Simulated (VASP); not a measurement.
A run of VASP 6.6.1 is set up as follows.

POSCAR

```
GaN
1.0
    0.0000000000      2.6014764210      1.6909596737
    2.6014764210      0.0000000000      1.6909596737
    2.6014764210      2.6014764210      0.0000000000
Ga N
1 1
Direct
    0.0000000000      0.0000000000      0.0000000000
    0.7500000000      0.7500000000      0.7500000000
```

Contents of INCAR.step1:

```
SYSTEM = GaN
PREC = Accurate
ENCUT = 520
ISMEAR = 0
SIGMA = 0.05
LREAL = .False.
LASPH = .True.
NELM = 100
NBANDS = 16
GGA = PE
ALGO = Normal
EDIFF = 1E-4
LWAVE = .True.
LCHARG = .False.
```

The input INCAR.step2:

```
SYSTEM = GaN
PREC = Accurate
ENCUT = 520
EDIFF = 1E-7
ISMEAR = 0
SIGMA = 0.05
LREAL = .False.
LASPH = .True.
NELM = 100
ALGO = Normal
ISIF = 2
LWAVE = .False.
LCHARG = .False.
METAGGA = R2SCAN
LMIXTAU = .True.
NBANDS = 16
ISTART = 1
```

File KPOINTS:

```
Automatic mesh
0
Gamma
  12 12 12
  0 0 0
```

Potentials or basis: VASP PAW PBE potentials, release 64 (Ga_d, N).

The run is started by

```console
$ cat potpaw_PBE.64/Ga_d/POTCAR potpaw_PBE.64/N/POTCAR > POTCAR
$ cp INCAR.step1 INCAR
$ mpirun -np 1 vasp_std > vasp.out
$ cp INCAR.step2 INCAR
$ mpirun -np 1 vasp_std > vasp.out
```

Task: What does it give for the pressure?

Result: -11.9 GPa.

Task: Predict the band gap on the k mesh.

Result: 0.75 eV.

Stress tensor (GPa, compression positive):
```
-23.84   0.00   0.00
  0.00 -23.84   0.00
  0.00   0.00  11.92
```

Caveat: the stress differs along the axes, from -24 to 12 GPa; semilocal functionals underestimate gaps, and a narrow one can read as zero; the PAW data sets were made with another functional, which shifts forces and pressure a little.

Time and hardware: the r2SCAN single point behind this (2 atoms in its input) took 4 min of wall time on one MPI rank of AMD EPYC 7R32 (Zen 2). The host was shared with other jobs, which can slow a run.
